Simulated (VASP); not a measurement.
A run of VASP 6.6.1 is set up as follows.

INCAR

```
SYSTEM = RbMg2
  ALGO = Fast
  EDIFF = 1E-6
  EDIFFG = -0.01
  ENCUT = 600
  GGA = PE
  IBRION = 2
  ISIF = 3
  ISMEAR = 0
  LASPH = .TRUE.
  LCHARG = .FALSE.
  LREAL = .FALSE.
  LWAVE = .FALSE.
  NELM = 100
  NSW = 100
  PREC = Accurate
  SIGMA = 0.1
```

KPOINTS

```
k-points
0
G
  12 12 12
  0 0 0
```

The input POSCAR:

```
RbMg2
1.0
    5.9232974137      0.0000000001      0.0000000000
   -2.9616487069      5.1297260344      0.0000000000
    0.0000000000      0.0000000000      3.6463964982
Rb Mg
1 2
Direct
    0.0000000000      0.0000000000      0.0000000000
    0.3333333333      0.6666666667      0.5000000000
    0.6666666667      0.3333333333      0.5000000000
```

Potentials or basis: VASP PAW PBE potentials, release 64 (Rb_sv, Mg).

Launch:

```console
$ cat potpaw_PBE.64/Rb_sv/POTCAR potpaw_PBE.64/Mg/POTCAR > POTCAR
$ mpirun -np 1 vasp_std > vasp.out
```

(1) What does it give for the band gap on the k mesh?

Results:

(1) zero (an odd number of electrons rules out a gap without spin polarisation).

Cost: the PBE cell relaxation behind this (3 atoms in its input) took 3.7 min (wall time) on one MPI rank of Intel Xeon 8259CL. The host was shared, so the time is rough.
